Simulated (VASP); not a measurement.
**Ca3NF: single point with RPBE**

Crystal: Ca3NF.

```xyz
5
Lattice="4.7366 0.0000 0.0000 0.0000 4.7366 0.0000 0.0000 0.0000 4.7366" Properties=species:S:1:pos:R:3 pbc="T T T"
N     2.3683    2.3683    2.3683
F     0.0000    0.0000    0.0000
Ca    0.0000    2.3683    2.3683
Ca    2.3683    0.0000    2.3683
Ca    2.3683    2.3683    0.0000
```

```json
{
  "Program": "VASP 6.6.1",
  "Task": "single point",
  "Functional": "RPBE",
  "Potentials or basis": "VASP PAW PBE potentials, release 64 (N, F, Ca_sv)",
  "Cutoff": "600 eV",
  "k mesh": "4 × 4 × 4",
  "Occupations": "fermi-dirac, width 0.1 eV",
  "Spin": "no spin polarisation"
}
```

| Quantity | Value |
| --- | --- |
| Pressure | 5.8 GPa |
| Band gap on the k mesh | zero (bands 21 and 22 overlap by 0.79 eV) |

Levels at points of the mesh, in eV from the Fermi level:
| k point | band 19 | band 20 | band 21 | band 22 | band 23 | band 24 |
| --- | --- | --- | --- | --- | --- | --- |
| (0.00, 0.00, 0.00) | -2.18 | -2.18 | -2.18 | -0.17 | -0.17 | 0.54 |
| (0.50, 0.00, 0.00) | -2.52 | -2.52 | -0.66 | -0.42 | 0.92 | 0.96 |
| (0.50, 0.50, 0.00) | -3.86 | -2.80 | 0.37 | 0.76 | 0.76 | 1.95 |
| (0.50, 0.50, 0.50) | -4.21 | -4.21 | 0.18 | 1.55 | 1.55 | 1.55 |

Run time: 42 s on 1 thread of Intel Xeon 8481C (shared host), peak memory 0.25 GiB.

Caveat: the cell stands under pressure; the PAW data sets were made with another functional, which shifts forces and pressure a little.
